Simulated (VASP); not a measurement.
## BN: single point with PBE

BN, a slab with vacuum:

```
B N
1.0
     2.55419    0.00000    0.00000
     0.00000    4.22347    0.00000
     0.00000    0.00000   23.58537
B N
10 10
Direct
  0.50000 0.00000 0.29679
  0.00000 0.50000 0.32806
  0.00000 0.00000 0.39058
  0.50000 0.50000 0.42185
  0.50000 0.00000 0.48437
  0.00000 0.50000 0.51563
  0.00000 0.00000 0.57815
  0.50000 0.50000 0.60942
  0.50000 0.00000 0.67195
  0.00000 0.50000 0.70321
  0.50000 0.62300 0.29679
  0.00000 0.12300 0.32806
  0.00000 0.62300 0.39058
  0.50000 0.12300 0.42185
  0.50000 0.62300 0.48437
  0.00000 0.12300 0.51563
  0.00000 0.62300 0.57815
  0.50000 0.12300 0.60942
  0.50000 0.62300 0.67195
  0.00000 0.12300 0.70321
```

```
Program                : VASP 6.6.1
Task                   : single point
Functional             : PBE
Potentials or basis    : VASP PAW PBE potentials, release 64 (B, N)
Cutoff                 : 520 eV
k mesh                 : 10 × 6 × 1
Occupations            : gaussian, width 0.03 eV
Spin                   : no spin polarisation
Dipole correction      : yes
Further INCAR settings : ALGO = Normal; EDIFF = 1e-06; NBANDS = 56; NELMDL = -8
```

The largest force is 6.066 eV/Å and the band gap on the k mesh is 1.92 eV (least direct gap 2.37 eV).

Forces in eV/Å, atoms in the order of the input:
```
B    0.000 -4.517  4.049
B    0.000  1.059 -2.617
B    0.000 -1.109  0.452
B    0.000 -0.031 -0.131
B    0.000 -0.299  0.093
B    0.000 -0.299 -0.093
B    0.000 -0.031  0.131
B    0.000 -1.109 -0.452
B    0.000  1.059  2.617
B    0.000 -4.517 -4.049
N    0.000  2.927  0.809
N    0.000  1.062 -3.081
N    0.000  0.332  0.717
N    0.000  0.329 -0.396
N    0.000  0.247  0.172
N    0.000  0.247 -0.172
N    0.000  0.329  0.396
N    0.000  0.332 -0.717
N    0.000  1.062  3.081
N    0.000  2.927 -0.809
```

Levels at points of the mesh, in eV from the valence-band top:
```tsv
k point	band 36	band 37	band 38	band 39	band 40	band 41	band 42	band 43	band 44	band 45
(0.00, 0.00, 0.00)	-0.92	-0.27	-0.15	-0.12	0.00	2.82	2.91	5.64	5.91	6.54
(0.50, 0.00, 0.00)	-3.68	-2.77	-2.76	-1.10	-1.09	3.02	3.03	6.61	6.61	6.96
(0.00, 0.50, 0.00)	-1.94	-0.93	-0.92	-0.52	-0.52	1.92	1.93	6.57	6.57	7.23
(0.50, 0.50, 0.00)	-3.28	-3.14	-3.13	-0.26	-0.25	2.22	2.23	6.66	6.66	7.01
```

Wall time 17 min on 1 thread of Oxide Virtual Turin-like Processor, on a shared host, peak memory 0.43 GiB.
